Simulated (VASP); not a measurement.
Input of a VASP 6.6.1 run:

File INCAR:

```
SYSTEM = Mg3S2O
  PREC = Accurate
  ENCUT = 520
  EDIFF = 1E-7
  ISMEAR = 0
  SIGMA = 0.1
  LREAL = .FALSE.
  LASPH = .TRUE.
  NELM = 100
  ALGO = Normal
  ISIF = 2
  LWAVE = .FALSE.
  LCHARG = .FALSE.
  GGA = PE
  NBANDS = 21
```

File KPOINTS:

```
Automatic mesh
0
G
  6 6 2
  0 0 0
```

File POSCAR:

```
Mg3S2O
1.0
    3.5572388100      0.0000000000      0.0000000000
    0.0000000000      3.5572388100      0.0000000000
    0.0000000000      0.0000000000      7.7291816000
Mg S O
3 2 1
Direct
    0.5000000000      0.0000000000      0.6250519800
    0.0000000000      0.5000000000      0.3749480200
    0.5000000000      0.5000000000      0.0000000000
    0.5000000000      0.0000000000      0.2626059900
    0.0000000000      0.5000000000      0.7373940100
    0.0000000000      0.0000000000      0.0000000000
```

Potentials or basis: VASP PAW PBE potentials, release 64 (Mg, S, O).

Launch:

```sh
$ cat potpaw_PBE.64/Mg/POTCAR potpaw_PBE.64/S/POTCAR potpaw_PBE.64/O/POTCAR > POTCAR
$ mpirun -np 1 vasp_std > vasp.out
```

Task: Predict the largest force.

Result: 2.753 eV/Å.

Task: What does it give for the pressure?

Result: -4.2 GPa.

Stress tensor (GPa, compression positive):
```
-8.16  0.00  0.00
 0.00 -8.16  0.00
 0.00  0.00  3.72
```

Caveat: the k points lie up to 0.41 Å⁻¹ apart; forces of over 1 eV/Å act on the atoms, so gaps and moduli don't describe the material at rest.

Run time: the PBE single point behind this (6 atoms in its input) took 26 s of wall time on one MPI rank of Intel Xeon 6975P-C (Granite Rapids). The host was shared with other jobs, which can slow a run.
